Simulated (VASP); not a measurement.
Set up this calculation in VASP 6.6.1, as the native input.

| Quantity | Value |
| --- | --- |
| Task | single point |
| Functional | PBE |
| Potentials or basis | VASP PAW PBE potentials, release 64 (Pt, O, S) |
| Cutoff | 520 eV |
| k mesh | 12 × 12 × 1 |
| Occupations | fermi-dirac, width 0.02 eV |
| Spin | no spin polarisation |
| Dipole correction | yes |
| Further INCAR settings | ALGO = Normal; EDIFF = 1e-06; NBANDS = 18 |

The structure of PtSO lies in POSCAR:

```
PtSO
1.0
    3.3419085959      0.0000000000      0.0000000000
   -1.6709542979      2.8941777412      0.0000000000
    0.0000000000      0.0000000000     29.5033824832
Pt O S
1 1 1
Direct
    0.3333333333      0.6666666667      0.3043150598
    0.6666666667      0.3333333333      0.3459200131
    0.6666666667      0.3333333333      0.2649142330
```

These files were run (other wordings do the same):

INCAR

```
  ALGO = Normal
  DIPOL = 0.5 0.5 0.305
  EDIFF = 1E-6
  ENCUT = 520
  GGA = PE
  IDIPOL = 3
  ISIF = 2
  ISMEAR = -1
  LASPH = True
  LCHARG = False
  LDIPOL = True
  LREAL = False
  LWAVE = False
  NBANDS = 18
  NELM = 80
  PREC = Accurate
  SIGMA = 0.02
```

KPOINTS

```
k-points
0
Gamma
  12 12 1
```

Potentials or basis: VASP PAW PBE potentials, release 64 (Pt, O, S).

Launch:

```console
$ cat potpaw_PBE.64/Pt/POTCAR potpaw_PBE.64/O/POTCAR potpaw_PBE.64/S/POTCAR > POTCAR
$ mpirun -np 1 vasp_std > vasp.out
```

It gave:

```yaml
Largest_force: 0.284 eV/Å
Band_gap_on_the_k_mesh: 0.51 eV (least direct gap 0.73 eV)
```

Caveat: spin-orbit coupling is left out, which moves the levels of the heavy elements.

Wall time 4.5 min on 1 thread of Intel(R) Xeon(R) Platinum 8259CL CPU @ 2.50GHz (Skylake/Cascade Lake) (shared host), peak memory 0.48 GiB.
